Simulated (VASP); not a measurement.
# CrBrO (Pmmn) in VASP: a series of runs

The runs below take CrBrO through single point, with LDA+U.

Program: VASP 6.6.1. These are calculated values, not measurements. Logs are shortened: lines on timing, memory, paths and dates and some standing lists are left out, and cuts for length are marked.

### 1 The cell of the first run

The structure is orthorhombic, space group Pmmn (No. 59). Conventional cell: a = 3.232 Å, b = 3.863 Å, c = 8.360 Å, α = 90.00°, β = 90.00°, γ = 90.00°. Cr (site symmetry mm2) has 4 O at 1.98 to 2.01 Å and 2 Br at 2.44 Å within 2.6 Å. Br (site symmetry mm2) has 2 Cr at 2.44 Å and 1 O at 2.97 Å and 2 Br at 3.23 Å within 3.3 Å. O (site symmetry mm2) has 4 Cr at 1.98 to 2.01 Å and 4 O at 2.59 Å within 2.6 Å.

### 2 Single point, LDA+U, collinear spin, ferromagnetic start

Input file INCAR:

```
ALGO     = Normal         # electronic algorithm
EDIFF    = 1E-7           # SCF threshold, eV
ENCUT    = 520            # plane-wave cutoff, eV
ISIF     = 2              # what is computed and relaxed
ISMEAR   = 0              # smearing method
ISPIN    = 2              # spin polarisation
LASPH    = T              # aspherical terms in the spheres
LCHARG   = T              # write CHGCAR
LDAU     = T              # DFT+U
LDAUJ    = 0 0 0        
LDAUL    = 2 -1 -1        # shell
LDAUPRINT= 1            
LDAUTYPE = 2            
LDAUU    = 4 0 0          # U, eV
LELF     = T              # ELF
LMAXMIX  = 4              # l up to which the mixer works
LORBIT   = 11             # projections on sites
LREAL    = F              # projectors in reciprocal space
LVHAR    = T            
LWAVE    = F              # write WAVECAR
MAGMOM   = 3 3 0 0 0 0    # initial moments
NBANDS   = 38             # bands
NELM     = 150            # most SCF steps
PREC     = Accurate       # precision mode
SIGMA    = 0.05           # smearing width, eV
```

Input file KPOINTS:

```
k-points
0
Gamma
  6 5 3
```

Input file POSCAR:

```
CrBrO
1.0
    3.2319999400      0.0000000000      0.0000000000
    0.0000000000      3.8629999300      0.0000000000
    0.0000000000      0.0000000000      8.3599998500
Cr Br O
2 2 2
Direct
    0.5000000000      0.5000000000      0.1020000000
    0.0000000000      0.0000000000      0.8980000000
    0.0000000000      0.5000000000      0.3200000000
    0.5000000000      0.0000000000      0.6800000000
    0.0000000000      0.5000000000      0.9650000000
    0.5000000000      0.0000000000      0.0350000000
```

Potentials or basis: VASP PAW LDA potentials, release 64 (Cr_pv, Br, O).

Started as:

```
cat potpaw_LDA.64/Cr_pv/POTCAR potpaw_LDA.64/Br/POTCAR potpaw_LDA.64/O/POTCAR > POTCAR
mpirun -np 1 vasp_std > vasp.out
```

OUTCAR:

```text
EDIFF = 1E-7
   ENCUT = 520
   ISIF = 2
   ISMEAR = 0
   ISPIN = 2
   LASPH = T
   LORBIT = 11
   LREAL = F
   NELM = 150
   PREC = Accurate

 ion  position               nearest neighbor table
   1  0.500  0.500  0.102-   5 1.98   5 1.98   6 2.01   6 2.01   3 2.44   3 2.44   2 3.04   2 3.04
                             2 3.04   2 3.04
   2  0.000  0.000  0.898-   6 1.98   6 1.98   5 2.01   5 2.01   4 2.44   4 2.44   1 3.04   1 3.04
                             1 3.04   1 3.04
   3  0.000  0.500  0.320-   1 2.44   1 2.44
   4  0.500  0.000  0.680-   2 2.44   2 2.44
   5  0.000  0.500  0.965-   1 1.98   1 1.98   2 2.01   2 2.01
   6  0.500  0.000  0.035-   2 1.98   2 1.98   1 2.01   1 2.01

  LATTYP: Found a simple orthorhombic cell.
 ALAT       =     3.2319999400
 B/A-ratio  =     1.1952351490
 C/A-ratio  =     2.5866336650

  Lattice vectors:

 A1 = (   3.2319999400,   0.0000000000,   0.0000000000)
 A2 = (   0.0000000000,   3.8629999300,   0.0000000000)
 A3 = (   0.0000000000,   0.0000000000,   8.3599998500)

Analysis of symmetry for initial positions (statically):
=====================================================================
 Subroutine PRICEL returns:
 Original cell was already a primitive cell.

 Routine SETGRP: Setting up the symmetry group for a
 simple orthorhombic supercell.

 Subroutine GETGRP returns: Found  8 space group operations
 (whereof  4 operations were pure point group operations)
 out of a pool of  8 trial point group operations.

The static configuration has the point symmetry C_2v.
 The point group associated with its full space group is D_2h.

Analysis of symmetry for dynamics (positions and initial velocities):
=====================================================================
 Subroutine PRICEL returns:
 Original cell was already a primitive cell.

 Routine SETGRP: Setting up the symmetry group for a
 simple orthorhombic supercell.

 Subroutine GETGRP returns: Found  8 space group operations
 (whereof  4 operations were pure point group operations)
 out of a pool of  8 trial point group operations.

The dynamic configuration has the point symmetry C_2v.
 The point group associated with its full space group is D_2h.

Analysis of structural, dynamic, and magnetic symmetry:
=====================================================================
 Subroutine PRICEL returns:
 Original cell was already a primitive cell.

 Routine SETGRP: Setting up the symmetry group for a
 simple orthorhombic supercell.

 Subroutine GETGRP returns: Found  8 space group operations
 (whereof  4 operations were pure point group operations)
 out of a pool of  8 trial point group operations.

The overall configuration has the point symmetry C_2v.
 The point group associated with its full space group is D_2h.

 Subroutine INISYM returns: Found  8 space group operations
 (whereof  4 operations are pure point group operations),
 and found     1 'primitive' translations

----------------------------------------------------------------------------------------

                                     Primitive cell

  volume of cell :     104.3764

  direct lattice vectors                    reciprocal lattice vectors
     3.231999940  0.000000000  0.000000000     0.309405946  0.000000000  0.000000000
[... 160 lines left out ...]
  o =  0.1889  v =  0.0000  0.0000  0.0000  0.0000  0.0000  0.0000  0.0000 -0.3562  0.0000 -0.9344      0.0000  0.0000  0.0000  0.0000  0.0000  0.0000  0.0000  0.0000  0.0000  0.0000
  o =  0.2156  v =  0.0000  0.0000  0.0000  0.0000  0.0000  0.0000  0.0000  0.0000 -1.0000  0.0000      0.0000  0.0000  0.0000  0.0000  0.0000  0.0000  0.0000  0.0000  0.0000  0.0000
  o =  0.3118  v =  0.0000  0.0000 -0.4058  0.0000 -0.9140  0.0000  0.0000  0.0000  0.0000  0.0000      0.0000  0.0000  0.0000  0.0000  0.0000  0.0000  0.0000  0.0000  0.0000  0.0000
  o =  0.3528  v =  0.0000  0.0000  0.0000  1.0000  0.0000  0.0000  0.0000  0.0000  0.0000  0.0000      0.0000  0.0000  0.0000  0.0000  0.0000  0.0000  0.0000  0.0000  0.0000  0.0000
  o =  0.9398  v =  0.0000  1.0000  0.0000  0.0000  0.0000  0.0000  0.0000  0.0000  0.0000  0.0000      0.0000  0.0000  0.0000  0.0000  0.0000  0.0000  0.0000  0.0000  0.0000  0.0000
  o =  0.9408  v =  0.0000  0.0000 -0.9140  0.0000  0.4058  0.0000  0.0000  0.0000  0.0000  0.0000      0.0000  0.0000  0.0000  0.0000  0.0000  0.0000  0.0000  0.0000  0.0000  0.0000
  o =  0.9447  v =  1.0000  0.0000  0.0000  0.0000  0.0000  0.0000  0.0000  0.0000  0.0000  0.0000      0.0000  0.0000  0.0000  0.0000  0.0000  0.0000  0.0000  0.0000  0.0000  0.0000

atom =   2  type =  1  l = 2

 onsite density matrix

spin component  1

  0.9447  0.0000  0.0000  0.0000  0.0000
  0.0000  0.9398  0.0000  0.0000  0.0000
  0.0000  0.0000  0.8372  0.0000 -0.2333
  0.0000  0.0000  0.0000  0.3528  0.0000
  0.0000  0.0000 -0.2333  0.0000  0.4154

spin component  2

  0.0484  0.0000  0.0000  0.0000  0.0000
  0.0000  0.0611  0.0000  0.0000  0.0000
  0.0000  0.0000  0.0749  0.0000  0.0434
  0.0000  0.0000  0.0000  0.2156  0.0000
  0.0000  0.0000  0.0434  0.0000  0.1723

 occupancies and eigenvectors

  o =  0.0484  v =  0.0000  0.0000  0.0000  0.0000  0.0000  1.0000  0.0000  0.0000  0.0000  0.0000      0.0000  0.0000  0.0000  0.0000  0.0000  0.0000  0.0000  0.0000  0.0000  0.0000
  o =  0.0584  v =  0.0000  0.0000  0.0000  0.0000  0.0000  0.0000  0.0000  0.9344 -0.0000 -0.3562      0.0000  0.0000  0.0000  0.0000  0.0000  0.0000  0.0000  0.0000  0.0000  0.0000
  o =  0.0611  v =  0.0000  0.0000  0.0000  0.0000  0.0000  0.0000  1.0000  0.0000  0.0000  0.0000      0.0000  0.0000  0.0000  0.0000  0.0000  0.0000  0.0000  0.0000  0.0000  0.0000
  o =  0.1889  v =  0.0000  0.0000  0.0000  0.0000  0.0000  0.0000  0.0000  0.3562  0.0000  0.9344      0.0000  0.0000  0.0000  0.0000  0.0000  0.0000  0.0000  0.0000  0.0000  0.0000
  o =  0.2156  v =  0.0000  0.0000  0.0000  0.0000  0.0000  0.0000  0.0000  0.0000 -1.0000  0.0000      0.0000  0.0000  0.0000  0.0000  0.0000  0.0000  0.0000  0.0000  0.0000  0.0000
  o =  0.3118  v =  0.0000  0.0000 -0.4058  0.0000 -0.9140  0.0000  0.0000  0.0000  0.0000  0.0000      0.0000  0.0000  0.0000  0.0000  0.0000  0.0000  0.0000  0.0000  0.0000  0.0000
  o =  0.3528  v =  0.0000  0.0000  0.0000  1.0000  0.0000  0.0000  0.0000  0.0000  0.0000  0.0000      0.0000  0.0000  0.0000  0.0000  0.0000  0.0000  0.0000  0.0000  0.0000  0.0000
  o =  0.9398  v =  0.0000  1.0000  0.0000  0.0000  0.0000  0.0000  0.0000  0.0000  0.0000  0.0000      0.0000  0.0000  0.0000  0.0000  0.0000  0.0000  0.0000  0.0000  0.0000  0.0000
  o =  0.9408  v =  0.0000  0.0000 -0.9140  0.0000  0.4058  0.0000  0.0000  0.0000  0.0000  0.0000      0.0000  0.0000  0.0000  0.0000  0.0000  0.0000  0.0000  0.0000  0.0000  0.0000
  o =  0.9447  v =  1.0000  0.0000  0.0000  0.0000  0.0000  0.0000  0.0000  0.0000  0.0000  0.0000      0.0000  0.0000  0.0000  0.0000  0.0000  0.0000  0.0000  0.0000  0.0000  0.0000

 number of electron      49.9999994 magnetization       6.0000000

 Free energy of the ion-electron system (eV)
  ---------------------------------------------------
  ext. energy  EPLUGINS =         0.00000000
  ---------------------------------------------------
  free energy    TOTEN  =       -39.73150976 eV

  energy without entropy =      -39.73150976  energy(sigma->0) =      -39.73150976

 E-fermi :   3.4482     XC(G=0): -10.2100

 val. band max:        3.1715253523   @ k =   0.0000   0.0000   0.3333
 cond. band min:       4.5146511204   @ k =   0.3333   0.0000   0.3333
 fundamental gap:      1.3431257681
 Fermi energy:         3.4481830827

 spin component 1

 k-point     1 :       0.0000    0.0000    0.0000
  band No.  band energies     occupation
      1     -40.8646      1.00000
      2     -40.8552      1.00000
      3     -40.8243      1.00000
      4     -40.7989      1.00000
      5     -40.7906      1.00000
      6     -40.7430      1.00000
[... 949 lines left out ...]
     36       9.5685      0.00000
     37      10.3025      0.00000
 Fermi energy:         3.4481830827

 spin component 2

 k-point     1 :       0.0000    0.0000    0.0000
  band No.  band energies     occupation
      1     -38.1416      1.00000
      2     -38.0949      1.00000
      3     -38.0619      1.00000
      4     -37.9868      1.00000
      5     -37.9627      1.00000
      6     -37.8952      1.00000
[... 949 lines left out ...]
     36      10.8296      0.00000
     37      10.9546      0.00000
 [bands above 37 left out]

------------------------ aborting loop because EDIFF is reached ----------------------------------------

  FORCE on cell =-STRESS in cart. coord.  units (eV):
  Direction    XX          YY          ZZ          XY          YZ          ZX
  --------------------------------------------------------------------------------------
  -------------------------------------------------------------------------------------
  Total        2.8798816     -1.2581494      1.5874440      0.0000000      0.0000000      0.0000000
  in kB       44.2061709    -19.3125885     24.3672589      0.0000000      0.0000000      0.0000000
  external PRESSURE =      16.4202804 kB  Pullay stress =       0.0000000 kB

 VOLUME and BASIS-vectors are now :
 -----------------------------------------------------------------------------
  energy-cutoff  :      520.00
  volume of cell :      104.38
      direct lattice vectors                 reciprocal lattice vectors
     3.231999940  0.000000000  0.000000000     0.309405946  0.000000000  0.000000000
     0.000000000  3.862999930  0.000000000     0.000000000  0.258866171  0.000000000
     0.000000000  0.000000000  8.359999850     0.000000000  0.000000000  0.119617227

 POSITION                                       TOTAL-FORCE (eV/Angst)
 -----------------------------------------------------------------------------------
      1.61600      1.93150      0.85272         0.000000      0.000000     -0.294948
      0.00000      0.00000      7.50728         0.000000      0.000000      0.294948
      0.00000      1.93150      2.67520         0.000000      0.000000      0.373013
      1.61600      0.00000      5.68480         0.000000      0.000000     -0.373013
      0.00000      1.93150      8.06740         0.000000      0.000000     -1.220187
      1.61600      0.00000      0.29260         0.000000      0.000000      1.220187
 -----------------------------------------------------------------------------------
    total drift:                                0.000000      0.000000      0.000000

  FREE ENERGIE OF THE ION-ELECTRON SYSTEM (eV)
  ---------------------------------------------------
  free  energy   TOTEN  =       -39.7315097605 eV

  energy  without entropy=      -39.7315097605  energy(sigma->0) =      -39.73150976

 total charge

# of ion       s       p       d       tot
------------------------------------------
    1        0.298   6.335   4.032  10.665
    2        0.298   6.335   4.032  10.665
    3        1.617   3.266   0.026   4.909
    4        1.617   3.266   0.026   4.909
    5        1.546   3.494   0.000   5.040
    6        1.546   3.494   0.000   5.040
--------------------------------------------------
tot          6.922  26.190   8.116  41.228

 magnetization (x)

# of ion       s       p       d       tot
------------------------------------------
    1        0.031   0.030   2.911   2.972
    2        0.031   0.030   2.911   2.972
    3       -0.000  -0.036   0.005  -0.032
    4       -0.000  -0.036   0.005  -0.032
    5       -0.004  -0.043   0.000  -0.048
    6       -0.004  -0.043   0.000  -0.048
--------------------------------------------------
tot          0.052  -0.099   5.833   5.786
```

Wall time 2.3 min (1 thread of Intel Xeon (Emerald Rapids), shared host); peak memory 0.28 GiB.

Results:

| Item | Value |
| --- | --- |
| Free energy | -39.7315 eV |
| Pressure | 1.6 GPa |
| Largest force | 1.220 eV/Å |
| Band gap on the k mesh | 1.34 eV (least direct gap 1.58 eV) |
| Net moment | 6.00 μB per cell |
| Site moments | Cr +2.97; Br -0.03; O -0.05 μB |
| Valence electrons inside the program's atomic spheres | Cr 10.66; Br 4.91; O 5.04 |

Forces on the atoms (eV/Å):
```
Cr   0.000  0.000 -0.295
Cr   0.000  0.000  0.295
Br   0.000  0.000  0.373
Br   0.000  0.000 -0.373
O    0.000  0.000 -1.220
O    0.000  0.000  1.220
```

Stress tensor (GPa, compression positive):
```
 4.42  0.00  0.00
 0.00 -1.93  0.00
 0.00  0.00  2.44
```

Eigenvalues of the final occupation matrices:
```tsv
site	spin	trace	eigenvalues
site 1 d	1	3.49	0.31 0.35 0.94 0.94 0.94
site 1 d	2	0.57	0.05 0.06 0.06 0.19 0.22
site 2 d	1	3.49	0.31 0.35 0.94 0.94 0.94
site 2 d	2	0.57	0.05 0.06 0.06 0.19 0.22
```

Caveat: the stress differs along the axes, from -2 to 4 GPa; the run started ferromagnetic, and an antiferromagnetic order may lie lower in energy; forces of over 1 eV/Å act on the atoms, so gaps and moduli don't describe the material at rest.

[end of part 1 of 2]
